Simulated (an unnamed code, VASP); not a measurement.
MgO: VASP beside the unnamed code

```
Mg O
1.0
    -3.52132    0.00000    0.00000
    -1.76066   -3.04955    0.00000
    -2.64099   -2.03303   12.71815
Mg O
6 6
Direct
  0.63194 0.61110 0.08335
  0.49305 0.38888 0.41668
  0.35416 0.16666 0.75002
  0.95138 0.72221 0.91668
  0.22916 0.16666 0.25002
  0.09027 0.94443 0.58335
  0.28472 0.05554 0.91668
  0.56249 0.49999 0.25002
  0.42360 0.27777 0.58335
  0.29860 0.27777 0.08335
  0.15972 0.05554 0.41668
  0.02083 0.83332 0.75002
```

Alike in both runs: task single point; functional PBE; k mesh 7 × 7 × 2; occupations gaussian, width 0.05 eV; no spin polarisation.

|  | VASP | unnamed code |
| --- | --- | --- |
| version | VASP 6.6.1 | unnamed code |
| potentials or method | VASP PAW PBE potentials, release 64 (Mg, O) | scalar-relativistic, plane waves, PAW |
| plane-wave cutoff (eV) | 520 | 520 |
| valence electrons in the cell | 48 | 96 |

The unnamed code gave:

- gap on the k mesh at the Fermi level (eV): 2.58
- least direct gap on the mesh (eV): 2.58
- pressure (GPa): 0.5
- traceless stress, the component that is largest in VASP (GPa): 7.37
- rms of the force components (eV/Å): 0.768

Task: Estimate VASP's values.

Result: gap on the k mesh at the Fermi level (eV): 2.55; least direct gap on the mesh (eV): 2.55; pressure (GPa): 0.0; traceless stress, the component that is largest in VASP (GPa): 7.42; rms of the force components (eV/Å): 0.784.

Atom by atom the forces differ by 0.019 eV/Å (rms over components). VASP's potentials hold 48 valence electrons a cell and the unnamed code's 96, so a difference there can come from the potentials and not from the codes.

How long it took:

|  | VASP | unnamed code |
| --- | --- | --- |
| wall time | not given | 31 s |
| run on | 1 core | 2 threads |
| processor | Intel Xeon 8259CL | Arm Neoverse N1 |
| launch command | `mpirun -np 1 vasp_std > vasp.out` | `dft run input.yaml --threads 2 --pin off --max-ram 4096MiB --backend cpu --events-out ev --progress --plain --runs-dir out` |

Each run was timed once on a host shared with other jobs, which can slow it. A run may also have computed things that aren't shown. The unnamed code was a development build. These times show the scale of the cost.
